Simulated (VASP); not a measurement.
Bi:

```xyz
1
Lattice="3.3800 0.0000 0.0000 0.0000 3.3800 0.0000 0.0000 0.0000 3.3800" Properties=species:S:1:pos:R:3 pbc="T T T"
Bi    0.0000    0.0000    0.0000
```

This isn't the form of Bi at room conditions, which is rhombohedral.

| Property | Result |
| --- | --- |
| Program | VASP 6.6.1 |
| Task | relaxation of cell and atoms |
| Functional | LDA |
| Potentials or basis | VASP PAW LDA potentials, release 64 (Bi_d) |
| Cutoff | 600 eV |
| k mesh | 13 × 13 × 13 |
| Occupations | methfessel-paxton, width 0.1 eV |
| Spin | no spin polarisation |

At the start: pressure -6.4 GPa; volume 38.61 Å³/atom.

**Question.** Where does the relaxation end?

**Answer.** Over 3 steps the energy falls by 141.0 meV/atom and the volume is 32.65 Å³/atom (-15.4 %); space group Pm-3m (No. 221, to 0.1 Å) before and after.

Step by step:
| step | energy change (eV) | largest force (eV/Å) | pressure (GPa) | volume (Å³) |
| --- | --- | --- | --- | --- |
| 1 | 0.0000 | 0.0000 | -6.44 | 38.61 |
| 2 | -0.1145 | 0.0000 | 4.38 | 30.57 |
| 3 | -0.1410 | 0.0000 | -0.02 | 32.65 |

Final structure:
```yaml
crystal:
  lattice:
    - [3.19631, 0.00000, 0.00000]
    - [0.00000, 3.19631, 0.00000]
    - [0.00000, 0.00000, 3.19631]
  atoms:
    - { symbol: Bi, position: [0.00000, 0.00000, 0.00000] }
```

Caveat: the volume moved by over 15 % at a fixed basis, so the end points are rough.

The LDA cell relaxation behind this took 28 s (wall time) on one MPI rank of Intel Xeon 6975P-C (Granite Rapids). Command: `mpirun -np 1 vasp_std > vasp.out`. The host was shared, so the time is rough.
